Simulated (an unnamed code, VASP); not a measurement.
## BN in VASP and in the unnamed code

Contents of INCAR:

```
SYSTEM = BN
PREC = Accurate ; ENCUT = 520
EDIFF = 1E-6 ; ISMEAR = 0
SIGMA = 0.02 ; LREAL = .False.
LASPH = .True. ; NELM = 120
ALGO = Normal ; ISIF = 2
LWAVE = .False. ; LCHARG = .False.
LDIPOL = .True. ; IDIPOL = 3
DIPOL = 0.5 0.5 0.500 ; GGA = PE
NBANDS = 11 ; GGA_COMPAT = .False.
NELMDL = -8
```

KPOINTS

```
Automatic mesh
0
Gamma
  12 12 1
  0 0 0
```

File POSCAR:

```
BN
1.0
    2.5170000000      0.0000000000      0.0000000000
   -1.2585000000      2.1797859413      0.0000000000
    0.0000000000      0.0000000000     28.0000000000
B N
1 1
Direct
    0.3333333333      0.6666666667      0.5051071429
    0.6666666667      0.3333333333      0.4948928571
```

Input for the unnamed code:

```yaml
crystal:
  lattice:
    - [2.517, 0.0, 0.0]
    - [-1.2585, 2.1797859413, 0.0]
    - [0.0, 0.0, 28.0]
  atoms:
    - { symbol: B, position: [0.3333333333, 0.6666666667, 0.5051071429] }
    - { symbol: "N", position: [0.6666666667, 0.3333333333, 0.4948928571] }
  periodic: [true, true, false]
basis:
  ecutwfc: 420
kpoints:
  mp_grid: { grid: [12, 12, 1] }
hamiltonian:
  xc: pbe
scf:
  occupations: { method: gaussian, width: 0.02 }
output:
  forces: true
  stress: true
  eigenvalues: true
  write_density: true
  write_potential: true
  elf: true
  volumetric_format: npy
```

Alike in both runs: task single point; functional PBE; k mesh 12 × 12 × 1; occupations gaussian, width 0.02 eV; no spin polarisation.

|  | VASP | unnamed code |
| --- | --- | --- |
| version | VASP 6.6.1 | unnamed code |
| potentials or method | VASP PAW PBE potentials, release 64 (B, N) | scalar-relativistic, plane waves, PAW |
| plane-wave cutoff (eV) | 520 | 420 |
| valence electrons in the cell | 8 | 8 |

The unnamed code gave:

| Property | Result |
| --- | --- |
| gap on the k mesh at the Fermi level (eV) | 3.69 |
| least direct gap on the mesh (eV) | 4.21 |
| rms of the force components (eV/Å) | 2.389 |

What did VASP give for the same quantities?

gap on the k mesh at the Fermi level (eV): 3.68; least direct gap on the mesh (eV): 4.21; rms of the force components (eV/Å): 2.391.

Atom by atom the forces differ by 0.003 eV/Å (rms over components). The unnamed code's warnings: xc potential rough in thin density.

Time and hardware:

|  | VASP | unnamed code |
| --- | --- | --- |
| wall time | not given | 2.5 s |
| run on | 1 core | 1 thread |
| processor | Intel Xeon 8259CL | AMD EPYC 9R45 (Zen 5) |
| launch command | `mpirun -np 1 vasp_std > vasp.out` | `dft run input.yaml --threads 1 --pin off --max-ram 3072MiB --backend cpu --events-out ev --progress --plain --runs-dir out` |

Each time is that of a single run on a shared host, so it is rough. A time includes anything else that the run computed. The unnamed code was a development build.
